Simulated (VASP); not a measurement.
# Li (Fm-3m) in VASP: relaxation of cell and atoms with PBEsol

Aim: the relaxation of cell and atoms of Li with PBEsol.

All numbers are computed with VASP 6.6.1; they aren't measurements. Logs are shortened: lines on timing, memory, paths and dates and some standing lists are left out, and cuts for length are marked.

### Step 1. The cell of the first run

The structure is cubic, space group Fm-3m (No. 225). Conventional cell: a = 4.420 Å, b = 4.420 Å, c = 4.420 Å, α = 90.00°, β = 90.00°, γ = 90.00°. Li (site symmetry m-3m) has 12 Li at 3.13 Å within 4.1 Å.

This isn't the form of Li at room conditions, which is bcc.

### Step 2. Relaxation of cell and atoms, PBEsol

Input file INCAR:

```
PREC     = Accurate       # precision mode
ENCUT    = 750            # plane-wave cutoff, eV
EDIFF    = 1E-7           # SCF threshold, eV
ISMEAR   = -1             # smearing method
SIGMA    = 0.1            # smearing width, eV
LREAL    = F              # projectors in reciprocal space
LASPH    = T              # aspherical terms in the spheres
NELM     = 120            # most SCF steps
ALGO     = Normal         # electronic algorithm
ISIF     = 3              # what is computed and relaxed
LWAVE    = F              # write WAVECAR
LCHARG   = F              # write CHGCAR
GGA      = PS             # functional
IBRION   = 2              # ionic algorithm
NSW      = 80             # ionic steps
EDIFFG   = -0.02          # ionic threshold
GGA_COMPAT= F            
NELMIN   = 4
```

Input file KPOINTS:

```
regular mesh
0
Gamma
  9 9 9
```

Input file POSCAR:

```
Li
1.0
    0.0000000000      2.2100000000      2.2100000000
    2.2100000000      0.0000000000      2.2100000000
    2.2100000000      2.2100000000      0.0000000000
Li
1
Direct
    0.0000000000      0.0000000000      0.0000000000
```

Potentials or basis: VASP PAW PBE potentials, release 64 (Li_sv).

Started as:

```sh
$ cat potpaw_PBE.64/Li_sv/POTCAR > POTCAR
$ mpirun -np 1 vasp_std > vasp.out
```

OUTCAR:

```text
PREC = Accurate
   ENCUT = 750
   EDIFF = 1E-7
   ISMEAR = -1
   LREAL = F
   LASPH = T
   NELM = 120
   ISIF = 3
   GGA = PS
   IBRION = 2
   NSW = 80
   EDIFFG = -0.02
   NELMIN = 4

 ion  position               nearest neighbor table
   1  0.000  0.000  0.000-

  LATTYP: Found a face centered cubic cell.
 ALAT       =     4.4200000000

  Lattice vectors:

 A1 = (   0.0000000000,   2.2100000000,   2.2100000000)
 A2 = (   2.2100000000,   0.0000000000,   2.2100000000)
 A3 = (   2.2100000000,   2.2100000000,   0.0000000000)

Analysis of symmetry for initial positions (statically):
=====================================================================
 Subroutine PRICEL returns:
 Original cell was already a primitive cell.

 Routine SETGRP: Setting up the symmetry group for a
 face centered cubic supercell.

 Subroutine GETGRP returns: Found 48 space group operations
 (whereof 48 operations were pure point group operations)
 out of a pool of 48 trial point group operations.

The static configuration has the point symmetry O_h .

Analysis of symmetry for dynamics (positions and initial velocities):
=====================================================================
 Subroutine PRICEL returns:
 Original cell was already a primitive cell.

 Routine SETGRP: Setting up the symmetry group for a
 face centered cubic supercell.

 Subroutine GETGRP returns: Found 48 space group operations
 (whereof 48 operations were pure point group operations)
 out of a pool of 48 trial point group operations.

The dynamic configuration has the point symmetry O_h .

 Subroutine INISYM returns: Found 48 space group operations
 (whereof 48 operations are pure point group operations),
 and found     1 'primitive' translations

----------------------------------------------------------------------------------------

                                     Primitive cell

  volume of cell :      21.5877

  direct lattice vectors                    reciprocal lattice vectors
     0.000000000  2.210000000  2.210000000    -0.226244344  0.226244344  0.226244344
     2.210000000  0.000000000  2.210000000     0.226244344 -0.226244344  0.226244344
     2.210000000  2.210000000  0.000000000     0.226244344  0.226244344 -0.226244344

  length of vectors
     3.125411973  3.125411973  3.125411973     0.391866699  0.391866699  0.391866699

  position of ions in fractional coordinates (direct lattice)
     0.000000000  0.000000000  0.000000000

  ion indices of the primitive-cell ions
   primitive index   ion index
                 1           1

----------------------------------------------------------------------------------------

 KPOINTS: regular mesh

Automatic generation of k-mesh.
 Grid dimensions read from file:
 generate k-points for:    9    9    9

 Generating k-lattice:

  Cartesian coordinates                     Fractional coordinates (reciprocal lattice)
    -0.025138260  0.025138260  0.025138260     0.111111111  0.000000000  0.000000000
     0.025138260 -0.025138260  0.025138260     0.000000000  0.111111111  0.000000000
     0.025138260  0.025138260 -0.025138260     0.000000000  0.000000000  0.111111111

  Length of vectors
     0.043540744  0.043540744  0.043540744

  Shift w.r.t. Gamma in fractional coordinates (k-lattice)
     0.000000000  0.000000000  0.000000000

 Subroutine IBZKPT returns following result:
 ===========================================

 Found     35 irreducible k-points:

 Following reciprocal coordinates:
            Coordinates               Weight
  0.000000  0.000000  0.000000      1.000000
  0.111111  0.000000  0.000000      8.000000
  0.222222  0.000000  0.000000      8.000000
  0.333333  0.000000  0.000000      8.000000
  0.444444  0.000000  0.000000      8.000000
  0.111111  0.111111  0.000000      6.000000
[... 16 lines left out ...]
 -0.333333  0.333333  0.000000     12.000000
  0.444444  0.444444  0.000000      6.000000
 [... further k-points ...]
   k-points           NKPTS =     35   k-points in BZ     NKDIM =     35   number of bands    NBANDS=      5
   number of dos      NEDOS =    301   number of ions     NIONS =      1
   total plane-waves  NPLWV =  21952
   dimension x,y,z NGX =    28 NGY =   28 NGZ =   28
   dimension x,y,z NGXF=    56 NGYF=   56 NGZF=   56
   ions per type =               1
   NGX,Y,Z   is equivalent  to a cutoff of  14.89, 14.89, 14.89 a.u.
   NGXF,Y,Z  is equivalent  to a cutoff of  29.79, 29.79, 29.79 a.u.
 SYSTEM =  unknown system
   PREC   = accura    normal or accurate (medium, high low for compatibility)
   ISTART =      0    job   : 0-new  1-cont  2-samecut
   ICHARG =      2    charge: 1-file 2-atom 10-const
   ISPIN  =      1    spin polarized calculation?
   LNONCOLLINEAR =      F non collinear calculations
   LSORBIT =      F    spin-orbit coupling
   LASPH  =      T    aspherical Exc in radial PAW
   ENCUT  =  750.0 eV  55.12 Ry    7.42 a.u.   6.98  6.98  6.98*2*pi/ulx,y,z
   NELM   =    120;   NELMIN=  4; NELMDL= -5     # of ELM steps
   EDIFF  = 0.1E-06   stopping-criterion for ELM
   LREAL  =      F    real-space projection
   EDIFFG = -.2E-01   stopping-criterion for IOM
   NSW    =     80    number of steps for IOM
   IBRION =      2    ionic relax: 0-MD 1-quasi-New 2-CG
   NFREE  =      1    steps in history (QN), initial steepest desc. (CG)
   ISIF   =      3    stress and relaxation
   ISYM   =      2    0-nonsym 1-usesym 2-fastsym
   POTIM  = 0.5000    time-step for ionic-motion
   TEBEG  =    0.0;   TEEND  =   0.0 temperature during run
   PSTRESS=    0.0 pullay stress
   NELECT =       3.0000    total number of electrons
   NUPDOWN=      -1.0000    fix difference up-down
   EMIN   =  10.00;   EMAX   =-10.00  energy-range for DOS
   EFERMI =   0.00;   METHOD = LEGACY
   ISMEAR =    -1;   SIGMA  =   0.10  broadening in eV -4-tet -1-fermi 0-gaus
   EFERMI_NEDOS =   21; number of points for ismear=-14 and -15
   IALGO  =     38    algorithm
   IMIX   =      4    mixing-type and parameters
     AMIX     =   0.40;   BMIX     =  1.00
     AMIX_MAG =   1.60;   BMIX_MAG =  1.00
  volume/ion in A,a.u.               =      21.59       145.68
  Fermi-wavevector in a.u.,A,eV,Ry     =   0.847968  1.602428  9.783274  0.719050
  Thomas-Fermi vector in A             =   1.963558
   LORBIT       =      0    0 simple, 1 ext, 2 COOP (PROOUT), +10 PAW based schemes
   GGA     = PS    functional components
   LHFCALC =     F    Hartree Fock is set to
   AEXX    =    0.0000 exact exchange contribution
   IVDW    =     0    specifies the selected vdW correction
   LEPSILON=     F    determine dielectric tensor
   LRPA    =     F    only Hartree local field effects (RPA)
 conjugate gradient relaxation of ions
 non-spin polarized calculation
  energy-cutoff  :      750.00
  volume of cell :       21.59
 maximum number of plane-waves:      1018
   NGX = 13   NGY = 13   NGZ = 13

--------------------------------------- Ionic step        1  -------------------------------------------

 number of electron       2.9999999 magnetization

 Free energy of the ion-electron system (eV)
  ---------------------------------------------------
  ext. energy  EPLUGINS =         0.00000000
  ---------------------------------------------------
  free energy    TOTEN  =        -1.97328358 eV

  energy without entropy =       -1.95527410  energy(sigma->0) =       -1.96427884

------------------------ aborting loop because EDIFF is reached ----------------------------------------

  FORCE on cell =-STRESS in cart. coord.  units (eV):
  Direction    XX          YY          ZZ          XY          YZ          ZX
  --------------------------------------------------------------------------------------
  -------------------------------------------------------------------------------------
  Total       -0.1232895     -0.1232895     -0.1232895      0.0000000      0.0000000      0.0000000
  in kB       -9.1501820     -9.1501820     -9.1501820      0.0000000      0.0000000      0.0000000
  external PRESSURE =      -9.1501820 kB  Pullay stress =       0.0000000 kB
[... 55 lines left out ...]
  energy  without entropy=       -1.9572664092  energy(sigma->0) =       -1.96624439

--------------------------------------- Ionic step        3  -------------------------------------------

 number of electron       2.9999999 magnetization

 Free energy of the ion-electron system (eV)
  ---------------------------------------------------
  ext. energy  EPLUGINS =         0.00000000
  ---------------------------------------------------
  free energy    TOTEN  =        -1.97778971 eV

  energy without entropy =       -1.96001723  energy(sigma->0) =       -1.96890347

 E-fermi :   0.7529     XC(G=0):  -7.0403

 val. band max:        0.3292988734   @ k =   0.4444   0.2222   0.0000
 cond. band min:       0.8216169448   @ k =  -0.3333   0.2222   0.0000
 fundamental gap:      0.4923180714
 Fermi energy:         0.7529324889

 k-point     1 :       0.0000    0.0000    0.0000
  band No.  band energies     occupation
      1     -45.2358      2.00000
      2      -2.9273      2.00000
      3      15.1198      0.00000
      4      15.1198      0.00000
      5      15.1198      0.00000

 k-point     2 :       0.1111    0.0000    0.0000
  band No.  band energies     occupation
      1     -45.2334      2.00000
      2      -2.7058      2.00000
      3      12.9894      0.00000
      4      14.6734      0.00000
      5      14.6734      0.00000
[... 169 lines left out ...]
 k-point    24 :       0.4444    0.4444    0.0000
  band No.  band energies     occupation
      1     -45.2104      2.00000
      2       1.6683      0.00021
      3       6.0998      0.00000
      4       9.2403      0.00000
      5       9.2403      0.00000

 [... further k-points ...]

------------------------ aborting loop because EDIFF is reached ----------------------------------------

  FORCE on cell =-STRESS in cart. coord.  units (eV):
  Direction    XX          YY          ZZ          XY          YZ          ZX
  --------------------------------------------------------------------------------------
  -------------------------------------------------------------------------------------
  Total        0.0000053      0.0000053      0.0000053      0.0000000      0.0000000      0.0000000
  in kB        0.0004231      0.0004231      0.0004231      0.0000000      0.0000000      0.0000000
  external PRESSURE =       0.0004231 kB  Pullay stress =       0.0000000 kB
[... 16 lines left out ...]
  FREE ENERGIE OF THE ION-ELECTRON SYSTEM (eV)
  ---------------------------------------------------
  free  energy   TOTEN  =        -1.9777897139 eV

  energy  without entropy=       -1.9600172272  energy(sigma->0) =       -1.96890347

 reached required accuracy - stopping structural energy minimisation
```

It took 16 s on 1 thread of Intel Xeon Platinum 8488C (Sapphire Rapids), shared host; peak memory 0.14 GiB.

Results:

| Property | Result |
| --- | --- |
| Free energy | -1.9778 eV |
| Relaxed volume | 20.08 Å³/atom |
| Relaxed cell | a = 3.051 Å, b = 3.051 Å, c = 3.051 Å, α = 60.00°, β = 60.00°, γ = 60.00° |
| Space group after relaxing (to 0.1 Å) | Fm-3m (No. 225) |
| Energy gained by relaxing | 4.5 meV/atom |
| Ionic steps | 3 |
| Pressure after relaxing | 0.0 GPa |
| Band gap on the k mesh | zero (an odd number of electrons rules out a gap without spin polarisation) |

The path:
| step | energy change (eV) | largest force (eV/Å) | pressure (GPa) | volume (Å³) |
| --- | --- | --- | --- | --- |
| 1 | 0.0000 | 0.0000 | -0.92 | 21.59 |
| 2 | -0.0019 | 0.0000 | -0.71 | 21.20 |
| 3 | -0.0045 | 0.0000 | 0.00 | 20.08 |

Final structure:
```cif
data_structure
_symmetry_space_group_name_H-M 'P 1'
_symmetry_Int_Tables_number 1
_cell_length_a 3.0511
_cell_length_b 3.0511
_cell_length_c 3.0511
_cell_angle_alpha 60.000
_cell_angle_beta 60.000
_cell_angle_gamma 60.000
_cell_volume 20.08
loop_
_atom_site_label
_atom_site_type_symbol
_atom_site_fract_x
_atom_site_fract_y
_atom_site_fract_z
_atom_site_occupancy
Li1 Li 0.00000 0.00000 0.00000 1
```

Levels at points of the mesh, in eV from the Fermi level:
```csv
k point,band 1,band 2,band 3,band 4,band 5
"(0.00, 0.00, 0.00)",-45.99,-3.68,14.37,14.37,14.37
```

Caveat: the PAW data sets were made with another functional, which shifts forces and pressure a little.

The gap in the log of VASP goes by the Fermi energy; the results here count the filled bands.